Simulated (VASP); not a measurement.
Si5W2, 7 atoms in the cell. The cell holds a slab with vacuum, 7 atoms: a = 3.229 Å, b = 3.229 Å, c = 21.937 Å, α = 90.00°, β = 90.00°, γ = 90.00°. 

* Program: VASP 6.6.1
* Task: single point
* Functional: PBE
* Potentials or basis: VASP PAW PBE potentials, release 64 (Si, W_sv)
* Cutoff: 520 eV
* k mesh: 8 × 8 × 1
* Occupations: gaussian, width 0.1 eV
* Spin: no spin polarisation
* Dipole correction: yes
* Further INCAR settings: ALGO = Normal; EDIFF = 1e-06; NBANDS = 33

Potentials or basis: VASP PAW PBE potentials, release 64 (Si, W_sv).

Run with:

```bash
$ cat potpaw_PBE.64/Si/POTCAR potpaw_PBE.64/W_sv/POTCAR > POTCAR
$ mpirun -np 1 vasp_std > vasp.out
```

Hardware: 1 thread of AMD EPYC 9R45 96-Core Processor (Zen 5) (shared host).

Q: How long does it take, and how much memory?

A: Run time: 4.4 min on 1 thread of AMD EPYC 9R45 96-Core Processor (Zen 5), with other jobs on the host, peak memory 0.39 GiB. Counts: scf iterations 29, k points 34.
